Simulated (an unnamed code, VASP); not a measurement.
**SiC: VASP beside the unnamed code**

```
Si C
1.0
    -2.16443    2.16443    0.00000
     0.00000    0.00000    4.32887
     2.16443    2.16443    0.00000
Si C
2 2
Cartesian
  0.0000 0.0000 0.0000
  0.0000 2.1644 2.1644
  1.0822 1.0822 1.0822
  -1.0822 1.0822 3.2467
```

Alike in both runs: task single point; functional LDA; k mesh 8 × 6 × 8; occupations fermi-dirac, width 0.02 eV; no spin polarisation.

|  | VASP | unnamed code |
| --- | --- | --- |
| version | VASP 6.6.1 | unnamed code |
| potentials or method | VASP PAW LDA potentials, release 64 (Si, C) | PAW with the unnamed code's default frozen-core files, scalar-relativistic |
| plane-wave cutoff (eV) | 520 | 420 |
| valence electrons in the cell | 16 | 16 |

|  | VASP | unnamed code | unnamed code less VASP |
| --- | --- | --- | --- |
| gap on the k mesh at the Fermi level (eV) | 1.29 | 1.30 | +0.014 |
| pressure (GPa) | 0.4 | 0.0 | -0.38 |

LDA's correlation is that of Perdew and Zunger in VASP and of Perdew and Wang (1992) in the unnamed code.

Time and hardware:

- unnamed code: 1.3 s of wall time on 2 threads of an Arm Neoverse V2, started by `dft run input.yaml --threads 2 --pin off --max-ram 4096MiB --backend cpu --events-out ev --progress --plain --runs-dir out`.

Each time is that of a single run on a shared host, so it is rough. A time includes anything else that the run computed. The unnamed code was a development build.
